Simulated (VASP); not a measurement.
## ScAlN2: single point with PBE

Crystal: ScAlN2.

```
Al Sc N
1.0
     3.42954    0.00000    0.00000
    -1.71477    2.97007    0.00000
     0.00000    0.00000    5.33342
Al Sc N
1 1 2
Direct
  0.33333 0.66667 0.99899
  0.66667 0.33333 0.48570
  0.33333 0.66667 0.36206
  0.66667 0.33333 0.90325
```

```
Program             : VASP 6.6.1
Task                : single point
Functional          : PBE
Potentials or basis : VASP PAW PBE potentials, release 64 (Al, Sc_sv, N)
Cutoff              : 600 eV
k mesh              : 6 × 6 × 2
Occupations         : gaussian, width 0.01 eV
Spin                : no spin polarisation
```

- Pressure: -10.6 GPa
- Largest force: 0.249 eV/Å
- Band gap on the k mesh: 2.68 eV (least direct gap 2.90 eV)

Forces on the atoms (eV/Å):
```
Al   0.000  0.000  0.249
Sc   0.000  0.000 -0.064
N    0.000  0.000 -0.006
N    0.000  0.000 -0.180
```

Stress tensor (GPa, compression positive):
```
-11.21   0.00   0.00
  0.00 -11.21   0.00
  0.00   0.00  -9.43
```

Levels at points of the mesh, in eV from the valence-band top:
```csv
k point,band 10,band 11,band 12,band 13,band 14,band 15
"(0.00, 0.00, 0.00)",-0.49,-0.49,-0.23,2.68,4.67,4.67
"(0.50, 0.00, 0.00)",-1.36,-0.48,-0.24,3.49,4.52,5.13
"(0.00, 0.00, 0.50)",-1.33,-0.48,-0.48,4.24,4.94,4.94
"(0.50, 0.00, 0.50)",-1.49,-0.23,-0.23,3.56,4.52,5.16
```

It took 9.9 s on 1 thread of Intel(R) Xeon(R) 6975P-C (Granite Rapids), with other jobs on the host, peak memory 0.18 GiB.

Caveat: the k points lie up to 0.59 Å⁻¹ apart. A k mesh can miss the band edges.
